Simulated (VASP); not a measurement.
# SnO2 (C222_1) in VASP: a series of runs

Runs on SnO2. Level: PBEsol+D3(BJ). Tasks: single point.

Program: VASP 6.6.1. These are calculated values, not measurements. Logs are shortened: lines on timing, memory, paths and dates and some standing lists are left out, and cuts for length are marked.

### Step 1. The cell of the first run

The structure is orthorhombic, space group C222_1 (No. 20). Conventional cell: a = 3.178 Å, b = 5.504 Å, c = 10.113 Å, α = 90.00°, β = 90.00°, γ = 90.00°. Sn (site symmetry 2) has 6 O at 2.09 to 2.10 Å within 2.8 Å. Within 2.8 Å of O (site symmetry 1) lie 3 Sn at 2.09 to 2.10 Å and 3 O at 2.73 Å.

### Step 2. Single point, PBEsol+D3(BJ) (atoms displaced along a vibrational mode)

The input, INCAR:

```
ALGO = Normal
EDIFF = 1E-7
ENCUT = 520
GGA = PS
ISIF = 2
ISMEAR = 0
IVDW = 12
LASPH = True
LCHARG = False
LREAL = False
LWAVE = False
NBANDS = 35
NELM = 60
PREC = Accurate
SIGMA = 0.05
```

The input, KPOINTS:

```
k-points
0
Gamma
  12 12 4
```

The input, POSCAR:

```
SnO2
1.0
    3.1779419946      0.0000000000      0.0000000000
   -1.5889709973      2.7521784991      0.0000000000
    0.0000000000      0.0000000000     10.1134263721
Sn O
2 4
Direct
   -0.0649382444      0.0000000000      0.5000000000
    0.0649382444      0.0000000000      0.0000000000
    0.6008064337      0.3333333333      0.4003665319
    0.7325268996      0.3333333333      0.0996334681
    0.2674731004      0.6666666667      0.5996334681
    0.3991935663      0.6666666667      0.9003665319
```

Potentials or basis: VASP PAW PBE potentials, release 64 (Sn_d, O).

Launch:

```sh
> cat potpaw_PBE.64/Sn_d/POTCAR potpaw_PBE.64/O/POTCAR > POTCAR
> mpirun -np 1 vasp_std > vasp.out
```

OUTCAR:

```text
EDIFF = 1E-7
   ENCUT = 520
   GGA = PS
   ISIF = 2
   ISMEAR = 0
   IVDW = 12
   LASPH = True
   LREAL = False
   NELM = 60
   PREC = Accurate
 IVDW          = 12

 ion  position               nearest neighbor table
   1  0.935  0.000  0.500-   5 2.09   3 2.09   5 2.09   3 2.09   3 2.10   5 2.10
   2  0.065  0.000  0.000-   4 2.09   6 2.09   4 2.09   6 2.09   6 2.10   4 2.10
   3  0.601  0.333  0.400-   1 2.09   1 2.09   1 2.10
   4  0.733  0.333  0.100-   2 2.09   2 2.09   2 2.10
   5  0.267  0.667  0.600-   1 2.09   1 2.09   1 2.10
   6  0.399  0.667  0.900-   2 2.09   2 2.09   2 2.10

  LATTYP: Found a hexagonal cell.
 ALAT       =     3.1779419946
 C/A-ratio  =     3.1823823057

  Lattice vectors:

 A1 = (   3.1779419946,   0.0000000000,   0.0000000000)
 A2 = (  -1.5889709973,   2.7521784991,   0.0000000000)
 A3 = (   0.0000000000,   0.0000000000,  10.1134263721)

Analysis of symmetry for initial positions (statically):
=====================================================================
 Subroutine PRICEL returns:
 Original cell was already a primitive cell.

 Routine SETGRP: Setting up the symmetry group for a
 hexagonal supercell.

 Subroutine GETGRP returns: Found  4 space group operations
 (whereof  2 operations were pure point group operations)
 out of a pool of 24 trial point group operations.

The static configuration has the point symmetry C_2 .
 The point group associated with its full space group is D_2 .

Analysis of symmetry for dynamics (positions and initial velocities):
=====================================================================
 Subroutine PRICEL returns:
 Original cell was already a primitive cell.

 Routine SETGRP: Setting up the symmetry group for a
 hexagonal supercell.

 Subroutine GETGRP returns: Found  4 space group operations
 (whereof  2 operations were pure point group operations)
 out of a pool of 24 trial point group operations.

The dynamic configuration has the point symmetry C_2 .
 The point group associated with its full space group is D_2 .

 Subroutine INISYM returns: Found  4 space group operations
 (whereof  2 operations are pure point group operations),
 and found     1 'primitive' translations

----------------------------------------------------------------------------------------

                                     Primitive cell

  volume of cell :      88.4547

  direct lattice vectors                    reciprocal lattice vectors
     3.177941995  0.000000000  0.000000000     0.314669054  0.181674263  0.000000000
    -1.588970997  2.752178499  0.000000000     0.000000000  0.363348526  0.000000000
     0.000000000  0.000000000 10.113426372     0.000000000  0.000000000  0.098878458

  length of vectors
     3.177941995  3.177941995 10.113426372     0.363348526  0.363348526  0.098878458

  position of ions in fractional coordinates (direct lattice)
     0.935061756  0.000000000  0.500000000
     0.064938244  0.000000000  0.000000000
     0.600806434  0.333333333  0.400366532
     0.732526900  0.333333333  0.099633468
     0.267473100  0.666666667  0.599633468
     0.399193566  0.666666667  0.900366532

  ion indices of the primitive-cell ions
   primitive index   ion index
                 1           1
                 2           2
                 3           3
                 4           4
                 5           5
                 6           6

----------------------------------------------------------------------------------------

 KPOINTS: k-points

Automatic generation of k-mesh.
 Grid dimensions read from file:
 generate k-points for:   12   12    4

 Generating k-lattice:

  Cartesian coordinates                     Fractional coordinates (reciprocal lattice)
     0.026222421  0.015139522  0.000000000     0.083333333 -0.000000000  0.000000000
     0.000000000  0.030279044  0.000000000     0.000000000  0.083333333  0.000000000
     0.000000000  0.000000000  0.024719614     0.000000000  0.000000000  0.250000000

  Length of vectors
     0.030279044  0.030279044  0.024719614

  Shift w.r.t. Gamma in fractional coordinates (k-lattice)
     0.000000000  0.000000000  0.000000000

 Subroutine IBZKPT returns following result:
 ===========================================

 Found    129 irreducible k-points:

 Following reciprocal coordinates:
            Coordinates               Weight
  0.000000  0.000000  0.000000      1.000000
  0.083333  0.000000  0.000000      4.000000
  0.000000  0.083333  0.000000      2.000000
  0.166667  0.000000  0.000000      4.000000
  0.000000  0.166667  0.000000      2.000000
  0.250000  0.000000  0.000000      4.000000
[... 16 lines left out ...]
 -0.083333  0.416667  0.000000      4.000000
 -0.416667  0.333333  0.000000      4.000000
 [... further k-points ...]
   k-points           NKPTS =    129   k-points in BZ     NKDIM =    129   number of bands    NBANDS=     35
   number of dos      NEDOS =    301   number of ions     NIONS =      6
   total plane-waves  NPLWV =  46080
   dimension x,y,z NGX =    24 NGY =   24 NGZ =   80
   dimension x,y,z NGXF=    48 NGYF=   48 NGZF=  160
   ions per type =               2   4
   NGX,Y,Z   is equivalent  to a cutoff of  12.55, 12.55, 13.15 a.u.
   NGXF,Y,Z  is equivalent  to a cutoff of  25.11, 25.11, 26.30 a.u.
 SYSTEM =  unknown system
   PREC   = accura    normal or accurate (medium, high low for compatibility)
   ISTART =      0    job   : 0-new  1-cont  2-samecut
   ICHARG =      2    charge: 1-file 2-atom 10-const
   ISPIN  =      1    spin polarized calculation?
   LNONCOLLINEAR =      F non collinear calculations
   LSORBIT =      F    spin-orbit coupling
   LASPH  =      T    aspherical Exc in radial PAW
   ENCUT  =  520.0 eV  38.22 Ry    6.18 a.u.   5.91  5.91 18.80*2*pi/ulx,y,z
   NELM   =     60;   NELMIN=  2; NELMDL= -5     # of ELM steps
   EDIFF  = 0.1E-06   stopping-criterion for ELM
   LREAL  =      F    real-space projection
   EDIFFG = 0.1E-05   stopping-criterion for IOM
   NSW    =      0    number of steps for IOM
   IBRION =     -1    ionic relax: 0-MD 1-quasi-New 2-CG
   NFREE  =      0    steps in history (QN), initial steepest desc. (CG)
   ISIF   =      2    stress and relaxation
   ISYM   =      2    0-nonsym 1-usesym 2-fastsym
   POTIM  = 0.5000    time-step for ionic-motion
   TEBEG  =    0.0;   TEEND  =   0.0 temperature during run
   PSTRESS=    0.0 pullay stress
   NELECT =      52.0000    total number of electrons
   NUPDOWN=      -1.0000    fix difference up-down
   EMIN   =  10.00;   EMAX   =-10.00  energy-range for DOS
   EFERMI =   0.00;   METHOD = LEGACY
   ISMEAR =     0;   SIGMA  =   0.05  broadening in eV -4-tet -1-fermi 0-gaus
   EFERMI_NEDOS =   21; number of points for ismear=-14 and -15
   IALGO  =     38    algorithm
   IMIX   =      4    mixing-type and parameters
     AMIX     =   0.40;   BMIX     =  1.00
     AMIX_MAG =   1.60;   BMIX_MAG =  1.00
  volume/ion in A,a.u.               =      14.74        99.49
  Fermi-wavevector in a.u.,A,eV,Ry     =   1.371415  2.591599 25.589564  1.880780
  Thomas-Fermi vector in A             =   2.497114
   LORBIT       =      0    0 simple, 1 ext, 2 COOP (PROOUT), +10 PAW based schemes
   GGA     = PS    functional components
   LHFCALC =     F    Hartree Fock is set to
   AEXX    =    0.0000 exact exchange contribution
   IVDW    =    12    specifies the selected vdW correction
   LEPSILON=     F    determine dielectric tensor
   LRPA    =     F    only Hartree local field effects (RPA)
 non-spin polarized calculation
 Gauss-broadening in eV      SIGMA  =   0.05
  energy-cutoff  :      520.00
  volume of cell :       88.45
 maximum number of plane-waves:      2400
   NGX = 11   NGY = 11   NGZ = 37

 number of electron      52.0000004 magnetization

 Free energy of the ion-electron system (eV)
  ---------------------------------------------------
  ext. energy  EPLUGINS =         0.00000000
  ---------------------------------------------------
  free energy    TOTEN  =       -38.51012087 eV

  energy without entropy =      -38.51012087  energy(sigma->0) =      -38.51012087

 E-fermi :   3.2455     XC(G=0):  -9.9564

 val. band max:        3.0362037273   @ k =   0.2500   0.2500   0.0000
 cond. band min:       5.1992019107   @ k =   0.0000   0.0000   0.0000
 fundamental gap:      2.1629981834
 Fermi energy:         3.2455208508

 k-point     1 :       0.0000    0.0000    0.0000
  band No.  band energies     occupation
      1     -17.0058      2.00000
      2     -17.0027      2.00000
      3     -16.7115      2.00000
      4     -16.7114      2.00000
      5     -16.7114      2.00000
      6     -16.7113      2.00000
[... 27 lines left out ...]
     34      14.3494      0.00000
     35      14.4105      0.00000

 k-point     2 :       0.0833    0.0000    0.0000
  band No.  band energies     occupation
      1     -16.9697      2.00000
      2     -16.9670      2.00000
      3     -16.7784      2.00000
      4     -16.7773      2.00000
      5     -16.6938      2.00000
      6     -16.6937      2.00000
[... 27 lines left out ...]
     34      14.4922      0.00000
     35      14.5389      0.00000

 k-point     3 :       0.0000    0.0833    0.0000
  band No.  band energies     occupation
      1     -16.9697      2.00000
      2     -16.9670      2.00000
      3     -16.7785      2.00000
      4     -16.7773      2.00000
      5     -16.6937      2.00000
      6     -16.6936      2.00000
[... 27 lines left out ...]
     34      14.4961      0.00000
     35      14.5365      0.00000

 k-point     4 :       0.1667    0.0000    0.0000
  band No.  band energies     occupation
      1     -17.0111      2.00000
      2     -17.0075      2.00000
      3     -16.8250      2.00000
      4     -16.8231      2.00000
      5     -16.6496      2.00000
      6     -16.6494      2.00000
[... 27 lines left out ...]
     34      14.6336      0.00000
     35      14.9164      0.00000

 k-point     5 :       0.0000    0.1667    0.0000
  band No.  band energies     occupation
      1     -17.0112      2.00000
      2     -17.0076      2.00000
      3     -16.8250      2.00000
      4     -16.8230      2.00000
      5     -16.6495      2.00000
      6     -16.6494      2.00000
[... 638 lines left out ...]
 k-point    22 :       0.3333    0.0833    0.0000
  band No.  band energies     occupation
      1     -17.5077      2.00000
      2     -17.5013      2.00000
      3     -16.6841      2.00000
      4     -16.6828      2.00000
      5     -16.6196      2.00000
      6     -16.6190      2.00000
[... 27 lines left out ...]
     34      14.8406      0.00000
     35      15.0391      0.00000

 k-point    23 :      -0.0833    0.4167    0.0000
  band No.  band energies     occupation
      1     -17.5078      2.00000
      2     -17.5013      2.00000
      3     -16.6840      2.00000
      4     -16.6827      2.00000
      5     -16.6195      2.00000
      6     -16.6188      2.00000
[... 27 lines left out ...]
     34      14.8599      0.00000
     35      15.0255      0.00000

 k-point    24 :      -0.4167    0.3333    0.0000
  band No.  band energies     occupation
      1     -17.5076      2.00000
      2     -17.5013      2.00000
      3     -16.6841      2.00000
      4     -16.6828      2.00000
      5     -16.6196      2.00000
      6     -16.6189      2.00000
[... 27 lines left out ...]
     34      14.8426      0.00000
     35      15.0275      0.00000

 [... further k-points ...]

------------------------ aborting loop because EDIFF is reached ----------------------------------------

 Edisp (eV)   -0.92368

 E8    (eV) :    -0.5815

  FORCE on cell =-STRESS in cart. coord.  units (eV):
  Direction    XX          YY          ZZ          XY          YZ          ZX
  --------------------------------------------------------------------------------------
  -------------------------------------------------------------------------------------
  Total       0.53212     0.49124    -0.01196     0.00000     0.00000     0.00000
  in kB       9.63826     8.89782    -0.21664     0.00000     0.00000     0.00000
  external pressure =        6.11 kB  Pullay stress =        0.00 kB

 VOLUME and BASIS-vectors are now :
 -----------------------------------------------------------------------------
  energy-cutoff  :      520.00
  volume of cell :       88.45
      direct lattice vectors                 reciprocal lattice vectors
     3.177941995  0.000000000  0.000000000     0.314669054  0.181674263  0.000000000
    -1.588970997  2.752178499  0.000000000     0.000000000  0.363348526  0.000000000
     0.000000000  0.000000000 10.113426372     0.000000000  0.000000000  0.098878458

 POSITION                                       TOTAL-FORCE (eV/Angst)
 -----------------------------------------------------------------------------------
      2.97157      0.00000      5.05671        -0.050323      0.000000     -0.000000
      0.20637      0.00000      0.00000         0.050323      0.000000     -0.000000
      1.37967      0.91739      4.04908        -0.003079     -0.001582     -0.073400
      1.79827      0.91739      1.00764         0.003079     -0.001582      0.073400
     -0.20930      1.83479      6.06435        -0.003079      0.001582      0.073400
      0.20930      1.83479      9.10579         0.003079      0.001582     -0.073400
 -----------------------------------------------------------------------------------
    total drift:                               -0.000000     -0.000000      0.000000

  FREE ENERGIE OF THE ION-ELECTRON SYSTEM (eV)
  ---------------------------------------------------
  free  energy   TOTEN  =       -39.4338031642 eV

  energy  without entropy=      -39.4338031642  energy(sigma->0) =      -39.43380316
```

It took 3.2 min on 1 thread of Intel Xeon Platinum 8488C (Sapphire Rapids), shared host; peak memory 0.43 GiB.

What came out:

```yaml
Free_energy: -39.4338 eV
Pressure: 0.6 GPa
Largest_force: 0.073 eV/Å
Band_gap_on_the_k_mesh: 2.16 eV (least direct gap 2.56 eV)
Dispersion_energy_per_atom: -0.154 eV
```

Forces in eV/Å, atoms in the order of the input:
```
Sn  -0.050  0.000  0.000
Sn   0.050  0.000  0.000
O   -0.003 -0.002 -0.073
O    0.003 -0.002  0.073
O   -0.003  0.002  0.073
O    0.003  0.002 -0.073
```

Caveat: the cell differs from its parent crystal (atoms displaced along a vibrational mode); the PAW data sets were made with another functional, which shifts forces and pressure a little; spin-orbit coupling is left out, which moves the levels of the heavy elements. A k mesh can miss the band edges.

### Step 3. Single point, PBEsol+D3(BJ) (atoms displaced along a vibrational mode, the cell strained)

The input, INCAR:

```
SYSTEM = SnO2
PREC = Accurate
ENCUT = 520
EDIFF = 1E-6
ISMEAR = 0
SIGMA = 0.05
LREAL = .False.
LASPH = .True.
NELM = 60
ALGO = Normal
ISIF = 2
LWAVE = .False.
LCHARG = .True.
GGA = PS
IVDW = 12
LELF = .True.
LVHAR = .True.
NBANDS = 35
```

The input, KPOINTS:

```
Automatic mesh
0
Gamma
  12 12 4
  0 0 0
```

Changes to POSCAR since step 2:

```diff
@@ -2,5 +2,5 @@
 1.0
-    3.1779419946      0.0000000000      0.0000000000
-   -1.5889709973      2.7521784991      0.0000000000
-    0.0000000000      0.0000000000     10.1134263721
+    3.2310136259      0.0000000000      0.0000000000
+   -1.6155068130      2.7981398800      0.0000000000
+    0.0000000000      0.0000000000     10.2823205925
 Sn O
```

Potentials or basis: VASP PAW PBE potentials, release 64 (Sn_d, O).

Launch:

```sh
> cat potpaw_PBE.64/Sn_d/POTCAR potpaw_PBE.64/O/POTCAR > POTCAR
> mpirun -np 1 vasp_std > vasp.out
```

Run time: 3.3 min. Hardware: 1 thread of Intel Xeon Platinum 8559C (Emerald Rapids), shared host; peak memory 0.44 GiB.

It converged, with:

```yaml
Free_energy: -39.3570 eV
Pressure: -6.2 GPa
Largest_force: 0.467 eV/Å
Band_gap_on_the_k_mesh: 1.87 eV (least direct gap 2.20 eV)
Dispersion_energy_per_atom: -0.146 eV
```

Forces on the atoms (eV/Å):
```
Sn  -0.040  0.000  0.000
Sn   0.040  0.000  0.000
O   -0.004 -0.001  0.467
O    0.004 -0.001 -0.467
O   -0.004  0.001 -0.467
O    0.004  0.001  0.467
```

Stress tensor (GPa, compression positive):
```
-7.17  0.00  0.00
 0.00 -7.23  0.00
 0.00  0.00 -4.05
```

Levels at points of the mesh, in eV from the valence-band top:
```
           k point  band 24  band 25  band 26  band 27  band 28  band 29
(0.00, 0.00, 0.00)    -0.93    -0.93    -0.33     1.87     2.78     5.18
(0.50, 0.00, 0.00)    -0.61    -0.59    -0.08     4.88     5.05     6.68
(0.00, 0.50, 0.00)    -0.63    -0.60    -0.07     4.88     5.06     6.66
(0.00, 0.00, 0.50)    -0.95    -0.79    -0.79     2.35     2.35     5.39
(0.50, 0.00, 0.50)    -0.62    -0.31    -0.31     4.97     4.97     6.99
(0.00, 0.50, 0.50)    -0.63    -0.31    -0.31     4.97     4.97     7.00
```

Caveat: the cell differs from its parent crystal (atoms displaced along a vibrational mode, the cell strained); the cell stands under tension; the PAW data sets were made with another functional, which shifts forces and pressure a little; spin-orbit coupling is left out, which moves the levels of the heavy elements. A k mesh can miss the band edges.

[end of part 1 of 2]
